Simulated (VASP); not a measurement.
# AgS (F-43m) in VASP: notebook

AgS is run at these levels: PBE; tasks: relaxation of cell and atoms.

Everything below comes from runs of VASP 6.6.1. Logs are shortened: lines on timing, memory, paths and dates and some standing lists are left out, and cuts for length are marked.

**1. The cell of the first run**

It takes space group F-43m (No. 216, cubic). The conventional cell has a = 5.435 Å, b = 5.435 Å, c = 5.435 Å, α = 90.00°, β = 90.00°, γ = 90.00°. Ag (site symmetry -43m) has 4 S at 2.35 Å within 3.1 Å. S (site symmetry -43m) has 4 Ag at 2.35 Å within 3.1 Å.

**2. Relaxation of cell and atoms, PBE**

File INCAR:

```
SYSTEM = AgS
ALGO = Normal
EDIFF = 1E-7
EDIFFG = -0.01
ENCUT = 500
GGA = PE
GGA_COMPAT = .FALSE.
IBRION = 2
ISIF = 3
ISMEAR = 0
LASPH = .TRUE.
LCHARG = .FALSE.
LREAL = .FALSE.
LWAVE = .FALSE.
NELM = 120
NELMIN = 4
NSW = 60
PREC = Accurate
SIGMA = 0.05
```

File KPOINTS:

```
k-points
0
G
  6 6 6
  0 0 0
```

File POSCAR:

```
AgS
1.0
    0.0000000000      2.7174050000      2.7174050000
    2.7174050000      0.0000000000      2.7174050000
    2.7174050000      2.7174050000      0.0000000000
Ag S
1 1
Direct
    0.0000000000      0.0000000000      0.0000000000
    0.2500000000      0.2500000000      0.2500000000
```

Potentials or basis: VASP PAW PBE potentials, release 64 (Ag, S).

The run is started by

```bash
$ cat potpaw_PBE.64/Ag/POTCAR potpaw_PBE.64/S/POTCAR > POTCAR
$ mpirun -np 1 vasp_std > vasp.out
```

OUTCAR:

```text
SYSTEM = AgS
   EDIFF = 1E-7
   EDIFFG = -0.01
   ENCUT = 500
   GGA = PE
   IBRION = 2
   ISIF = 3
   ISMEAR = 0
   LASPH = .TRUE.
   LREAL = .FALSE.
   NELM = 120
   NELMIN = 4
   NSW = 60
   PREC = Accurate

 ion  position               nearest neighbor table
   1  0.000  0.000  0.000-   2 2.35   2 2.35   2 2.35   2 2.35
   2  0.250  0.250  0.250-   1 2.35   1 2.35   1 2.35   1 2.35

  LATTYP: Found a face centered cubic cell.
 ALAT       =     5.4348100000

  Lattice vectors:

 A1 = (   0.0000000000,   2.7174050000,   2.7174050000)
 A2 = (   2.7174050000,   0.0000000000,   2.7174050000)
 A3 = (   2.7174050000,   2.7174050000,   0.0000000000)

Analysis of symmetry for initial positions (statically):
=====================================================================
 Subroutine PRICEL returns:
 Original cell was already a primitive cell.

 Routine SETGRP: Setting up the symmetry group for a
 face centered cubic supercell.

 Subroutine GETGRP returns: Found 24 space group operations
 (whereof 24 operations were pure point group operations)
 out of a pool of 48 trial point group operations.

The static configuration has the point symmetry T_d .

Analysis of symmetry for dynamics (positions and initial velocities):
=====================================================================
 Subroutine PRICEL returns:
 Original cell was already a primitive cell.

 Routine SETGRP: Setting up the symmetry group for a
 face centered cubic supercell.

 Subroutine GETGRP returns: Found 24 space group operations
 (whereof 24 operations were pure point group operations)
 out of a pool of 48 trial point group operations.

The dynamic configuration has the point symmetry T_d .

 Subroutine INISYM returns: Found 24 space group operations
 (whereof 24 operations are pure point group operations),
 and found     1 'primitive' translations

----------------------------------------------------------------------------------------

                                     Primitive cell

  volume of cell :      40.1322

  direct lattice vectors                    reciprocal lattice vectors
     0.000000000  2.717405000  2.717405000    -0.183999073  0.183999073  0.183999073
     2.717405000  0.000000000  2.717405000     0.183999073 -0.183999073  0.183999073
     2.717405000  2.717405000  0.000000000     0.183999073  0.183999073 -0.183999073

  length of vectors
     3.842991005  3.842991005  3.842991005     0.318695742  0.318695742  0.318695742

  position of ions in fractional coordinates (direct lattice)
     0.000000000  0.000000000  0.000000000
     0.250000000  0.250000000  0.250000000

  ion indices of the primitive-cell ions
   primitive index   ion index
                 1           1
                 2           2

----------------------------------------------------------------------------------------
[... 59 lines left out ...]
   ENCUT  =  500.0 eV  36.75 Ry    6.06 a.u.   7.01  7.01  7.01*2*pi/ulx,y,z
   NELM   =    120;   NELMIN=  4; NELMDL= -5     # of ELM steps
   EDIFF  = 0.1E-06   stopping-criterion for ELM
   LREAL  =      F    real-space projection
   EDIFFG = -.1E-01   stopping-criterion for IOM
   NSW    =     60    number of steps for IOM
   IBRION =      2    ionic relax: 0-MD 1-quasi-New 2-CG
   NFREE  =      1    steps in history (QN), initial steepest desc. (CG)
   ISIF   =      3    stress and relaxation
   ISYM   =      2    0-nonsym 1-usesym 2-fastsym
   POTIM  = 0.5000    time-step for ionic-motion
   TEBEG  =    0.0;   TEEND  =   0.0 temperature during run
   PSTRESS=    0.0 pullay stress
   NELECT =      17.0000    total number of electrons
   NUPDOWN=      -1.0000    fix difference up-down
   EMIN   =  10.00;   EMAX   =-10.00  energy-range for DOS
   EFERMI =   0.00;   METHOD = LEGACY
   ISMEAR =     0;   SIGMA  =   0.05  broadening in eV -4-tet -1-fermi 0-gaus
   EFERMI_NEDOS =   21; number of points for ismear=-14 and -15
   IALGO  =     38    algorithm
   IMIX   =      4    mixing-type and parameters
     AMIX     =   0.40;   BMIX     =  1.00
     AMIX_MAG =   1.60;   BMIX_MAG =  1.00
  volume/ion in A,a.u.               =      20.07       135.41
  Fermi-wavevector in a.u.,A,eV,Ry     =   1.229495  2.323409 20.567355  1.511658
  Thomas-Fermi vector in A             =   2.364380
   LORBIT       =      0    0 simple, 1 ext, 2 COOP (PROOUT), +10 PAW based schemes
   GGA     = PE    functional components
   LHFCALC =     F    Hartree Fock is set to
   AEXX    =    0.0000 exact exchange contribution
   IVDW    =     0    specifies the selected vdW correction
   LEPSILON=     F    determine dielectric tensor
   LRPA    =     F    only Hartree local field effects (RPA)
 conjugate gradient relaxation of ions
 non-spin polarized calculation
 Gauss-broadening in eV      SIGMA  =   0.05
  energy-cutoff  :      500.00
  volume of cell :       40.13
 maximum number of plane-waves:      1034
   NGX = 13   NGY = 13   NGZ = 13

--------------------------------------- Ionic step        1  -------------------------------------------

 number of electron      17.0000002 magnetization

 Free energy of the ion-electron system (eV)
  ---------------------------------------------------
  ext. energy  EPLUGINS =         0.00000000
  ---------------------------------------------------
  free energy    TOTEN  =        -6.33353069 eV

  energy without entropy =       -6.33030147  energy(sigma->0) =       -6.33191608

 E-fermi :   5.1588     XC(G=0): -10.1982

 val. band max:        5.1555400368   @ k =   0.3333   0.1667   0.0000
 cond. band min:       5.2347295300   @ k =   0.5000   0.0000   0.0000
 fundamental gap:      0.0791894932
 Fermi energy:         5.1587598727

 k-point     1 :       0.0000    0.0000    0.0000
  band No.  band energies     occupation
      1      -8.4349      2.00000
      2      -0.7381      2.00000
      3      -0.7381      2.00000
      4      -0.7381      2.00000
      5       0.9635      2.00000
      6       0.9635      2.00000
      7       6.4880      0.00000
      8       6.4880      0.00000
      9       6.4880      0.00000
     10       7.6768      0.00000
     11      12.7350      0.00000
     12      12.7350      0.00000
[... 366 lines left out ...]
--------------------------------------- Ionic step        5  -------------------------------------------

 number of electron      17.0000008 magnetization

 Free energy of the ion-electron system (eV)
  ---------------------------------------------------
  ext. energy  EPLUGINS =         0.00000000
  ---------------------------------------------------
  free energy    TOTEN  =        -6.52514920 eV

  energy without entropy =       -6.52100097  energy(sigma->0) =       -6.52307508

 E-fermi :   3.4652     XC(G=0):  -9.4906

 val. band max:        3.4534057248   @ k =   0.1667   0.1667   0.0000
 cond. band min:       3.4739465144   @ k =   0.3333   0.1667   0.0000
 fundamental gap:      0.0205407896
 Fermi energy:         3.4651937327

 k-point     1 :       0.0000    0.0000    0.0000
  band No.  band energies     occupation
      1      -9.2204      2.00000
      2      -1.4825      2.00000
      3      -1.4825      2.00000
      4      -1.4825      2.00000
      5      -0.0853      2.00000
      6      -0.0853      2.00000
      7       4.5544      0.00000
      8       4.5544      0.00000
      9       4.5544      0.00000
     10       5.7466      0.00000
     11      11.0948      0.00000
     12      11.0948      0.00000
[... 252 lines left out ...]
  FREE ENERGIE OF THE ION-ELECTRON SYSTEM (eV)
  ---------------------------------------------------
  free  energy   TOTEN  =        -6.5251491991 eV

  energy  without entropy=       -6.5210009692  energy(sigma->0) =       -6.52307508

 reached required accuracy - stopping structural energy minimisation
```

Run time: 36 s. Hardware: 1 thread of Intel Xeon (Emerald Rapids), shared host; peak memory 0.16 GiB.

Results:

```
Free energy                           : -6.5251 eV
Relaxed volume                        : 23.09 Å³/atom
Relaxed cell                          : a = 4.027 Å, b = 4.027 Å, c = 4.027 Å, α = 60.00°, β = 60.00°, γ = 60.00°
Space group after relaxing (to 0.1 Å) : F-43m (No. 216)
Energy gained by relaxing             : 95.8 meV/atom
Ionic steps                           : 5
Pressure after relaxing               : 0.0 GPa
Band gap on the k mesh                : zero (an odd number of electrons rules out a gap without spin polarisation)
```

The path:
```
step  energy change (eV)  largest force (eV/Å)  pressure (GPa)  volume (Å³)
   1              0.0000                0.0000           11.75        40.13
   2             -0.1578                0.0000           -3.26        49.30
   3             -0.1916                0.0000            0.09        46.12
   4             -0.1916                0.0000           -0.08        46.25
   5             -0.1916                0.0000            0.02        46.17
```

Final structure:
```
Ag S
1.0
     0.00000    2.84742    2.84742
     2.84742    0.00000    2.84742
     2.84742    2.84742    0.00000
Ag S
1 1
Direct
  0.00000 0.00000 0.00000
  0.25000 0.25000 0.25000
```

Levels at points of the mesh, in eV from the Fermi level:
```
           k point  band 4  band 5  band 6  band 7  band 8  band 9  band 10  band 11  band 12
(0.00, 0.00, 0.00)   -4.95   -3.55   -3.55    1.09    1.09    1.09     2.28     7.63     7.63
(0.50, 0.00, 0.00)   -4.21   -3.47   -3.47   -3.20    0.11    0.11     4.28     8.14     8.14
(0.50, 0.50, 0.00)   -4.14   -3.35   -3.32   -2.46   -1.34   -1.34     4.65     5.82    10.09
```

Caveat: the volume moved by over 15 % at a fixed basis, so the end points are rough; an odd number of electrons without spin polarisation forces a metal; a magnetic or distorted state may lie lower.

**3. Relaxation of cell and atoms, PBE**

File INCAR:

```
SYSTEM = AgS
ALGO = Normal ; EDIFF = 1E-7
EDIFFG = -0.01 ; ENCUT = 500
GGA = PE ; GGA_COMPAT = .False.
IBRION = 2 ; ISIF = 3
ISMEAR = -1 ; LASPH = .True.
LCHARG = .False. ; LREAL = .False.
LWAVE = .False. ; NELM = 120
NELMIN = 4 ; NSW = 60
PREC = Accurate ; SIGMA = 0.1
```

File KPOINTS:

```
k-points
0
Gamma
  6 6 6
  0 0 0
```

POSCAR is that of step 2.

Potentials or basis: VASP PAW PBE potentials, release 64 (Ag, S).

The run is started by

```bash
$ cat potpaw_PBE.64/Ag/POTCAR potpaw_PBE.64/S/POTCAR > POTCAR
$ mpirun -np 1 vasp_std > vasp.out
```

It took 34 s on 1 thread of Intel Xeon 8481C, shared host; peak memory 0.16 GiB.

Results (log left out):

```
Free energy                           : -6.5614 eV
Relaxed volume                        : 23.15 Å³/atom
Relaxed cell                          : a = 4.030 Å, b = 4.030 Å, c = 4.030 Å, α = 60.00°, β = 60.00°, γ = 60.00°
Space group after relaxing (to 0.1 Å) : F-43m (No. 216)
Energy gained by relaxing             : 99.5 meV/atom
Ionic steps                           : 5
Pressure after relaxing               : 0.0 GPa
Band gap on the k mesh                : zero (an odd number of electrons rules out a gap without spin polarisation)
```

The path:
| step | energy change (eV) | largest force (eV/Å) | pressure (GPa) | volume (Å³) |
| --- | --- | --- | --- | --- |
| 1 | 0.0000 | 0.0000 | 11.92 | 40.13 |
| 2 | -0.1650 | 0.0000 | -3.26 | 49.44 |
| 3 | -0.1991 | 0.0000 | 0.07 | 46.26 |
| 4 | -0.1991 | 0.0000 | -0.10 | 46.39 |
| 5 | -0.1991 | 0.0000 | 0.02 | 46.29 |

Final structure:
```xyz
2
Lattice="0.0000 2.8499 2.8499 2.8499 0.0000 2.8499 2.8499 2.8499 0.0000" Properties=species:S:1:pos:R:3 pbc="T T T"
Ag    0.0000    0.0000    0.0000
S     1.4249    1.4249    1.4249
```

Levels at points of the mesh, in eV from the Fermi level:
```
           k point  band 5  band 6  band 7  band 8  band 9  band 10  band 11  band 12
(0.00, 0.00, 0.00)   -3.56   -3.56    1.07    1.07    1.07     2.26     7.61     7.61
(0.50, 0.00, 0.00)   -3.48   -3.48   -3.21    0.09    0.09     4.26     8.12     8.12
(0.50, 0.50, 0.00)   -3.36   -3.34   -2.47   -1.35   -1.35     4.63     5.80    10.06
```

Caveat: the volume moved by over 15 % at a fixed basis, so the end points are rough; an odd number of electrons without spin polarisation forces a metal; a magnetic or distorted state may lie lower.

The gap in the log of VASP goes by the Fermi energy; the results here count the filled bands.